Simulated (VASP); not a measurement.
# PPt in VASP: notebook

The runs below take PPt through single point, with PBEsol.

Everything below comes from runs of VASP 6.6.1. Logs are shortened: lines on timing, memory, paths and dates and some standing lists are left out, and cuts for length are marked.

## (1) The cell of the first run

Symmetry: P6_3mc, No. 186, hexagonal system. The conventional cell has a = 3.625 Å, b = 3.625 Å, c = 6.604 Å, α = 90.00°, β = 90.00°, γ = 120.00°. Pt (site symmetry 3m) has 4 P at 2.30 to 2.36 Å within 3.0 Å. Within 3.0 Å of P (site symmetry 3m) lie 4 Pt at 2.30 to 2.36 Å.

## (2) Single point, PBEsol (18.79 Å³/atom)

Input file INCAR:

```
SYSTEM = PPt
PREC = Accurate ; ENCUT = 520
EDIFF = 1E-6 ; ISMEAR = 0
SIGMA = 0.05 ; LREAL = .False.
LASPH = .True. ; NELM = 100
ALGO = Normal ; ISIF = 2
LWAVE = .False. ; LCHARG = .True.
GGA = PS ; LELF = .True.
LVHAR = .True. ; NBANDS = 23
```

Input file KPOINTS:

```
Automatic mesh
0
Gamma
  10 10 6
  0 0 0
```

Input file POSCAR:

```
PPt
1.0
    3.6247499990      0.0000000000      0.0000000000
   -1.8123749995      3.1391255815      0.0000000000
    0.0000000000      0.0000000000      6.6044038010
Pt P
2 2
Direct
    0.6666666667      0.3333333333     -0.0090624024
    0.3333333333      0.6666666667      0.4909375976
    0.6666666667      0.3333333333      0.6342624024
    0.3333333333      0.6666666667      0.1342624024
```

Potentials or basis: VASP PAW PBE potentials, release 64 (Pt, P).

Run with:

```
$ cat potpaw_PBE.64/Pt/POTCAR potpaw_PBE.64/P/POTCAR > POTCAR
$ mpirun -np 1 vasp_std > vasp.out
```

OUTCAR:

```text
SYSTEM = PPt
   PREC = Accurate
   ENCUT = 520
   EDIFF = 1E-6
   ISMEAR = 0
   LREAL = .False.
   LASPH = .True.
   NELM = 100
   ISIF = 2
   GGA = PS

 ion  position               nearest neighbor table
   1  0.667  0.333  0.991-   4 2.30   4 2.30   4 2.30   3 2.36
   2  0.333  0.667  0.491-   3 2.30   3 2.30   3 2.30   4 2.36
   3  0.667  0.333  0.634-   2 2.30   2 2.30   2 2.30   1 2.36
   4  0.333  0.667  0.134-   1 2.30   1 2.30   1 2.30   2 2.36

  LATTYP: Found a hexagonal cell.
 ALAT       =     3.6247499990
 C/A-ratio  =     1.8220301546

  Lattice vectors:

 A1 = (   3.6247499990,   0.0000000000,   0.0000000000)
 A2 = (  -1.8123749995,   3.1391255815,   0.0000000000)
 A3 = (   0.0000000000,   0.0000000000,   6.6044038010)

Analysis of symmetry for initial positions (statically):
=====================================================================
 Subroutine PRICEL returns:
 Original cell was already a primitive cell.

 Routine SETGRP: Setting up the symmetry group for a
 hexagonal supercell.

 Subroutine GETGRP returns: Found 12 space group operations
 (whereof  6 operations were pure point group operations)
 out of a pool of 24 trial point group operations.

The static configuration has the point symmetry C_3v.
 The point group associated with its full space group is C_6v.

Analysis of symmetry for dynamics (positions and initial velocities):
=====================================================================
 Subroutine PRICEL returns:
 Original cell was already a primitive cell.

 Routine SETGRP: Setting up the symmetry group for a
 hexagonal supercell.

 Subroutine GETGRP returns: Found 12 space group operations
 (whereof  6 operations were pure point group operations)
 out of a pool of 24 trial point group operations.

The dynamic configuration has the point symmetry C_3v.
 The point group associated with its full space group is C_6v.

 Subroutine INISYM returns: Found 12 space group operations
 (whereof  6 operations are pure point group operations),
 and found     1 'primitive' translations

----------------------------------------------------------------------------------------

                                     Primitive cell

  volume of cell :      75.1485

  direct lattice vectors                    reciprocal lattice vectors
     3.624749999  0.000000000  0.000000000     0.275881095  0.159280025  0.000000000
    -1.812375000  3.139125582  0.000000000     0.000000000  0.318560049  0.000000000
     0.000000000  0.000000000  6.604403801     0.000000000  0.000000000  0.151414122

  length of vectors
     3.624749999  3.624749999  6.604403801     0.318560049  0.318560049  0.151414122

  position of ions in fractional coordinates (direct lattice)
     0.666666667  0.333333333  0.990937598
     0.333333333  0.666666667  0.490937598
     0.666666667  0.333333333  0.634262402
     0.333333333  0.666666667  0.134262402

  ion indices of the primitive-cell ions
   primitive index   ion index
                 1           1
                 2           2
                 3           3
                 4           4

----------------------------------------------------------------------------------------

 KPOINTS: Automatic mesh

Automatic generation of k-mesh.
 Grid dimensions read from file:
 generate k-points for:   10   10    6

 Generating k-lattice:

  Cartesian coordinates                     Fractional coordinates (reciprocal lattice)
     0.027588110  0.015928002  0.000000000     0.100000000 -0.000000000  0.000000000
     0.000000000  0.031856005  0.000000000     0.000000000  0.100000000  0.000000000
     0.000000000  0.000000000  0.025235687     0.000000000  0.000000000  0.166666667

  Length of vectors
     0.031856005  0.031856005  0.025235687

  Shift w.r.t. Gamma in fractional coordinates (k-lattice)
     0.000000000  0.000000000  0.000000000

 Subroutine IBZKPT returns following result:
 ===========================================

 Found     56 irreducible k-points:

 Following reciprocal coordinates:
            Coordinates               Weight
  0.000000  0.000000  0.000000      1.000000
  0.100000  0.000000  0.000000      6.000000
  0.200000  0.000000  0.000000      6.000000
  0.300000  0.000000  0.000000      6.000000
  0.400000  0.000000  0.000000      6.000000
  0.500000  0.000000  0.000000      3.000000
[... 16 lines left out ...]
  0.300000  0.100000  0.166667     24.000000
  0.400000  0.100000  0.166667     24.000000
 [... further k-points ...]
   k-points           NKPTS =     56   k-points in BZ     NKDIM =     56   number of bands    NBANDS=     23
   number of dos      NEDOS =    301   number of ions     NIONS =      4
   total plane-waves  NPLWV =  39200
   dimension x,y,z NGX =    28 NGY =   28 NGZ =   50
   dimension x,y,z NGXF=    56 NGYF=   56 NGZF=  100
   ions per type =               2   2
   NGX,Y,Z   is equivalent  to a cutoff of  12.84, 12.84, 12.59 a.u.
[... 80 lines left out ...]
  band No.  band energies     occupation
      1      -5.7233      2.00000
      2      -4.4870      2.00000
      3       0.9072      2.00000
      4       1.0582      2.00000
      5       1.3098      2.00000
      6       1.4435      2.00000
[... 15 lines left out ...]
     22      14.3731      0.00000
     23      15.0721      0.00000

 k-point     3 :       0.2000    0.0000    0.0000
  band No.  band energies     occupation
      1      -5.4049      2.00000
      2      -4.2892      2.00000
      3       0.9027      2.00000
      4       1.2351      2.00000
      5       1.2867      2.00000
      6       1.5473      2.00000
[... 15 lines left out ...]
     22      14.3177      0.00000
     23      15.2496      0.00000

 k-point     4 :       0.3000    0.0000    0.0000
  band No.  band energies     occupation
      1      -4.9566      2.00000
      2      -4.0518      2.00000
      3       0.6819      2.00000
      4       1.1840      2.00000
      5       1.5532      2.00000
      6       1.6235      2.00000
[... 15 lines left out ...]
     22      14.6112      0.00000
     23      15.3244      0.00000

 k-point     5 :       0.4000    0.0000    0.0000
  band No.  band energies     occupation
      1      -4.5219      2.00000
      2      -3.8832      2.00000
      3       0.5747      2.00000
      4       0.9402      2.00000
      5       1.6430      2.00000
      6       1.6809      2.00000
[... 15 lines left out ...]
     22      14.7402      0.00000
     23      15.3152      0.00000

 k-point     6 :       0.5000    0.0000    0.0000
  band No.  band energies     occupation
      1      -4.3231      2.00000
      2      -3.8370      2.00000
      3       0.6776      2.00000
      4       0.6855      2.00000
      5       1.6420      2.00000
      6       1.6797      2.00000
[... 15 lines left out ...]
     22      14.9275      0.00000
     23      15.3046      0.00000

 k-point     7 :       0.1000    0.1000    0.0000
  band No.  band energies     occupation
      1      -5.5069      2.00000
      2      -4.3502      2.00000
      3       1.0346      2.00000
      4       1.0937      2.00000
      5       1.2436      2.00000
      6       1.4971      2.00000
[... 353 lines left out ...]
     22      14.6752      0.00000
     23      15.4993      0.00000

 k-point    21 :       0.1000    0.1000    0.1667
  band No.  band energies     occupation
      1      -5.4399      2.00000
      2      -4.4399      2.00000
      3       0.9223      2.00000
      4       0.9970      2.00000
      5       1.3227      2.00000
      6       1.5185      2.00000
[... 15 lines left out ...]
     22      14.6097      0.00000
     23      14.8314      0.00000

 k-point    22 :       0.2000    0.1000    0.1667
  band No.  band energies     occupation
      1      -5.0608      2.00000
      2      -4.2051      2.00000
      3       0.8170      2.00000
      4       1.0404      2.00000
      5       1.4770      2.00000
      6       1.5354      2.00000
[... 15 lines left out ...]
     22      14.7601      0.00000
     23      14.9044      0.00000

 k-point    23 :       0.3000    0.1000    0.1667
  band No.  band energies     occupation
      1      -4.6207      2.00000
      2      -3.9825      2.00000
      3       0.6660      2.00000
      4       0.9857      2.00000
      5       1.5733      2.00000
      6       1.7441      2.00000
[... 15 lines left out ...]
     22      14.8179      0.00000
     23      15.3156      0.00000

 k-point    24 :       0.4000    0.1000    0.1667
  band No.  band energies     occupation
      1      -4.2928      2.00000
      2      -3.8708      2.00000
      3       0.6660      2.00000
      4       0.8169      2.00000
      5       1.5826      2.00000
      6       1.8345      2.00000
[... 15 lines left out ...]
     22      14.8295      0.00000
     23      15.2026      0.00000

 [... further k-points ...]

------------------------ aborting loop because EDIFF is reached ----------------------------------------

  FORCE on cell =-STRESS in cart. coord.  units (eV):
  Direction    XX          YY          ZZ          XY          YZ          ZX
  --------------------------------------------------------------------------------------
  -------------------------------------------------------------------------------------
  Total       -1.1472539     -1.1472539     -1.1832495      0.0000000      0.0000000     -0.0000000
  in kB      -24.4596236    -24.4596236    -25.2270541      0.0000000      0.0000000     -0.0000000
  external PRESSURE =     -24.7154337 kB  Pullay stress =       0.0000000 kB

 VOLUME and BASIS-vectors are now :
 -----------------------------------------------------------------------------
  energy-cutoff  :      520.00
  volume of cell :       75.15
      direct lattice vectors                 reciprocal lattice vectors
     3.624749999  0.000000000  0.000000000     0.275881095  0.159280025  0.000000000
    -1.812375000  3.139125582  0.000000000     0.000000000  0.318560049  0.000000000
     0.000000000  0.000000000  6.604403801     0.000000000  0.000000000  0.151414122

 POSITION                                       TOTAL-FORCE (eV/Angst)
 -----------------------------------------------------------------------------------
      1.81237      1.04638      6.54455         0.000000      0.000000     -0.015847
     -0.00000      2.09275      3.24235         0.000000     -0.000000     -0.015847
      1.81237      1.04638      4.18893        -0.000000      0.000000      0.015847
     -0.00000      2.09275      0.88672        -0.000000      0.000000      0.015847
 -----------------------------------------------------------------------------------
    total drift:                                0.000000      0.000000     -0.002757

  FREE ENERGIE OF THE ION-ELECTRON SYSTEM (eV)
  ---------------------------------------------------
  free  energy   TOTEN  =       -26.6945953776 eV

  energy  without entropy=      -26.6932921160  energy(sigma->0) =      -26.69394375
```

Wall time 2.6 min (1 thread of Intel Xeon 8259CL, shared host); peak memory 0.24 GiB.

Results:

```
Free energy            : -26.6946 eV
Pressure               : -2.5 GPa
Largest force          : 0.016 eV/Å
Band gap on the k mesh : zero (bands 15 and 16 overlap by 3.87 eV)
```

Forces in eV/Å, atoms in the order of the input:
```
Pt   0.000  0.000 -0.016
Pt   0.000  0.000 -0.016
P    0.000  0.000  0.016
P    0.000  0.000  0.016
```

Stress tensor (GPa, compression positive):
```
-2.45  0.00  0.00
 0.00 -2.45  0.00
 0.00  0.00 -2.52
```

Levels at points of the mesh, in eV from the Fermi level:
| k point | band 13 | band 14 | band 15 | band 16 | band 17 | band 18 |
| --- | --- | --- | --- | --- | --- | --- |
| (0.00, 0.00, 0.00) | -3.47 | 1.94 | 1.94 | 2.66 | 3.77 | 4.10 |
| (0.50, 0.00, 0.00) | -2.59 | -2.52 | -1.92 | -0.64 | 0.45 | 2.11 |
| (0.00, 0.00, 0.50) | -0.85 | -0.85 | 2.79 | 2.79 | 2.79 | 2.79 |
| (0.50, 0.00, 0.50) | -2.95 | -2.95 | -0.29 | -0.29 | 0.72 | 0.72 |

Caveat: the PAW data sets were made with another functional, which shifts forces and pressure a little; spin-orbit coupling is left out, which moves the levels of the heavy elements.

## (3) Single point, PBEsol (19.16 Å³/atom)

This run uses another cell than the first one, of 19.16 Å³/atom.

Input file INCAR:

```
PREC = Accurate
ENCUT = 520
EDIFF = 1E-6
ISMEAR = 0
SIGMA = 0.05
LREAL = F
LASPH = T
NELM = 100
ALGO = Normal
ISIF = 2
LWAVE = F
LCHARG = F
GGA = PS
NBANDS = 23
```

Input file KPOINTS:

```
Automatic mesh
0
Gamma
  10 10 6
```

Input file POSCAR:

```
PPt
1.0
    3.6611477743      0.0000000000      0.0000000000
   -1.8305738871      3.1706469795      0.0000000000
    0.0000000000      0.0000000000      6.6006755488
Pt P
2 2
Direct
    0.6666666667      0.3333333333     -0.0078788359
    0.3333333333      0.6666666667      0.4921211641
    0.6666666667      0.3333333333      0.6330788359
    0.3333333333      0.6666666667      0.1330788359
```

Potentials or basis: VASP PAW PBE potentials, release 64 (Pt, P).

Run with:

```
$ cat potpaw_PBE.64/Pt/POTCAR potpaw_PBE.64/P/POTCAR > POTCAR
$ mpirun -np 1 vasp_std > vasp.out
```

Wall time 2.6 min (1 thread of Intel Xeon 8259CL, shared host); peak memory 0.24 GiB.

It converged, with:

```
Free energy            : -26.6612 eV
Pressure               : -4.8 GPa
Largest force          : 0.015 eV/Å
Band gap on the k mesh : zero (bands 15 and 16 overlap by 3.81 eV)
```

Forces on the atoms (eV/Å):
```
Pt   0.000  0.000 -0.015
Pt   0.000  0.000 -0.015
P    0.000  0.000  0.015
P    0.000  0.000  0.015
```

Stress tensor (GPa, compression positive):
```
-4.79  0.00  0.00
 0.00 -4.79  0.00
 0.00  0.00 -4.88
```

Levels at points of the mesh, in eV from the Fermi level:
```csv
k point,band 11,band 12,band 13,band 14,band 15,band 16,band 17,band 18,band 19,band 20
"(0.00, 0.00, 0.00)",-3.43,-3.43,-3.34,1.91,1.91,2.72,3.67,4.04,4.04,5.07
"(0.50, 0.00, 0.00)",-3.10,-3.03,-2.53,-2.48,-1.85,-0.64,0.52,2.03,4.37,5.69
"(0.00, 0.00, 0.50)",-3.63,-3.63,-0.72,-0.72,2.76,2.76,2.76,2.76,4.68,4.68
"(0.50, 0.00, 0.50)",-3.17,-3.17,-2.93,-2.93,-0.21,-0.21,0.69,0.69,4.74,4.74
```

Caveat: the cell stands under tension; the PAW data sets were made with another functional, which shifts forces and pressure a little; spin-orbit coupling is left out, which moves the levels of the heavy elements.

## (4) Single point, PBEsol

Input file INCAR:

```
SYSTEM = PPt
PREC = Accurate
ENCUT = 520
EDIFF = 1E-6
ISMEAR = 0
SIGMA = 0.05
LREAL = .False.
LASPH = .True.
NELM = 100
ALGO = Normal
ISIF = 2
LWAVE = .False.
LCHARG = .False.
GGA = PS
NBANDS = 23
```

Input file KPOINTS:

```
regular mesh
0
Gamma
  10 10 6
  0 0 0
```

Input file POSCAR:

```
PPt
1.0
    3.6572713012      0.0000000000      0.0000000000
   -1.8286356506      3.1051861327      0.0000000000
    0.0000000000      0.0000000000      6.6172196563
Pt P
2 2
Direct
    0.6666666667      0.3333333333     -0.0105000274
    0.3333333333      0.6666666667      0.4894999726
    0.6666666667      0.3333333333      0.6357000274
    0.3333333333      0.6666666667      0.1357000274
```

Run with:

```
$ cat potpaw_PBE.64/Pt/POTCAR potpaw_PBE.64/P/POTCAR > POTCAR
$ mpirun -np 1 vasp_std > vasp.out
```

Run time: 5.2 min. Hardware: 1 thread of Intel Xeon 8259CL, shared host; peak memory 0.32 GiB.

It converged, with:

```
Free energy            : -26.6871 eV
Pressure               : -2.8 GPa
Largest force          : 0.244 eV/Å
Band gap on the k mesh : zero (bands 15 and 16 overlap by 3.75 eV)
```

Forces on the atoms (eV/Å):
```
Pt   0.000  0.154  0.176
Pt   0.000 -0.154  0.176
P    0.000  0.169 -0.176
P    0.000 -0.169 -0.176
```

Stress tensor (GPa, compression positive):
```
-4.06  0.00  0.00
 0.00 -2.00  0.00
 0.00  0.00 -2.22
```

Levels at points of the mesh, in eV from the Fermi level:
```csv
k point,band 11,band 12,band 13,band 14,band 15,band 16,band 17,band 18,band 19,band 20
"(0.00, 0.00, 0.00)",-3.52,-3.52,-3.49,1.84,1.95,2.60,3.86,4.04,4.12,5.28
"(0.50, 0.00, 0.00)",-3.09,-2.97,-2.57,-2.49,-1.93,-0.57,0.41,2.25,4.42,5.81
"(0.00, 0.50, 0.00)",-3.05,-3.00,-2.47,-2.46,-1.85,-0.76,0.43,2.08,4.30,5.64
"(0.00, 0.00, 0.50)",-3.68,-3.68,-0.90,-0.90,2.71,2.71,2.82,2.82,4.81,4.81
"(0.50, 0.00, 0.50)",-3.17,-3.17,-2.88,-2.88,-0.30,-0.30,0.82,0.82,4.77,4.77
"(0.00, 0.50, 0.50)",-3.16,-3.16,-2.87,-2.87,-0.23,-0.23,0.64,0.64,4.69,4.69
```

Caveat: the PAW data sets were made with another functional, which shifts forces and pressure a little; spin-orbit coupling is left out, which moves the levels of the heavy elements.

## (5) The runs side by side

| cell | gap on the mesh (eV) | pressure (GPa) | largest force (eV/Å) |
| --- | --- | --- | --- |
| a = 3.625, b = 3.625, c = 6.604 Å, angles 90.0, 90.0, 120.0°, 4 atoms, atomic positions A | none | -2.5 | 0.02 |
| a = 3.661, b = 3.661, c = 6.601 Å, angles 90.0, 90.0, 120.0°, 4 atoms, atomic positions B | none | -4.8 | 0.01 |
| a = 3.657, b = 3.604, c = 6.617 Å, angles 90.0, 90.0, 120.5°, 4 atoms, atomic positions C | none | -2.8 | 0.24 |

Alike in all rows: task single point; level PBEsol; potentials or basis VASP PAW PBE potentials, release 64 (Pt, P); no spin polarisation; k mesh 10 × 10 × 6; cutoff (eV) 520; smearing gaussian 0.05 eV.

Caveats: the PAW data sets were made with another functional, which shifts forces and pressure a little; spin-orbit coupling is left out, which moves the levels of the heavy elements; the cell stands under tension (at least some runs).

Total energies depend on the potentials used, so only differences within one code and one set of settings carry meaning.
